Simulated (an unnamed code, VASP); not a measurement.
**Two plane-wave programs on Co**

Contents of INCAR:

```
  PREC = Accurate
  ENCUT = 520
  EDIFF = 1E-6
  ISMEAR = -1
  SIGMA = 0.3
  LREAL = F
  LASPH = T
  NELM = 150
  ALGO = Normal
  ISIF = 2
  LWAVE = F
  LCHARG = F
  ISPIN = 2
  MAGMOM = 3.2 3.2
  LORBIT = 11
  LMAXMIX = 4
  GGA = RE
  NBANDS = 20
```

KPOINTS

```
Automatic mesh
0
Gamma
  13 13 7
```

The input POSCAR:

```
Co
1.0
    2.5074000000      0.0000000000      0.0000000000
   -1.2537000000      2.1714720000      0.0000000000
    0.0000000000      0.0000000000      4.0699000000
Co
2
Direct
    0.3333333333      0.6666666667      0.2500000000
    0.6666666667      0.3333333333      0.7500000000
```

Input for the unnamed code:

```yaml
crystal:
  lattice:
    - [2.5074, 0.0, 0.0]
    - [-1.2537, 2.171472, 0.0]
    - [0.0, 0.0, 4.0699]
  atoms:
    - { symbol: Co, position: [0.3333333333333333, 0.6666666666666666, 0.25], spin: 3.2 }
    - { symbol: Co, position: [0.6666666666666666, 0.3333333333333333, 0.75], spin: 3.2 }
basis:
  ecutwfc: 630.0
  xc_grid: 3
kpoints:
  mp_grid:
    grid: [13, 13, 7]
hamiltonian:
  xc: revpbe
magnetization:
  spin_polarized: true
scf:
  n_extra_bands: 12
  occupations:
    method: fermi_dirac
    width: 0.3
```

Alike in both runs: task single point; functional revPBE; k mesh 13 × 13 × 7; occupations fermi-dirac, width 0.3 eV; collinear spin.

|  | VASP | unnamed code |
| --- | --- | --- |
| version | VASP 6.6.1 | unnamed code |
| potentials or method | VASP PAW PBE potentials, release 64 (Co), cutoff 520 eV | plane waves, PAW |
| valence electrons in the cell | 18 | 34 |

VASP gave:

| Property | Result |
| --- | --- |
| net moment per atom (μB) | 1.45 |
| size of the moment on the site where the two differ most (μB) | 1.47 |

Question: What did the unnamed code give for the same quantities?

Answer: net moment per atom (μB): 1.46; size of the moment on the site where the two differ most (μB): 1.53.

VASP's potentials were made for PBE, not for revPBE. Site moments also hang on the region over which each program counts them. With one functional, cell and mesh, what is left measures potentials, basis and numerics. VASP's potentials hold 18 valence electrons a cell and the unnamed code's 34, so a difference there can come from the potentials and not from the codes. The unnamed code's warnings: given moment on shells.
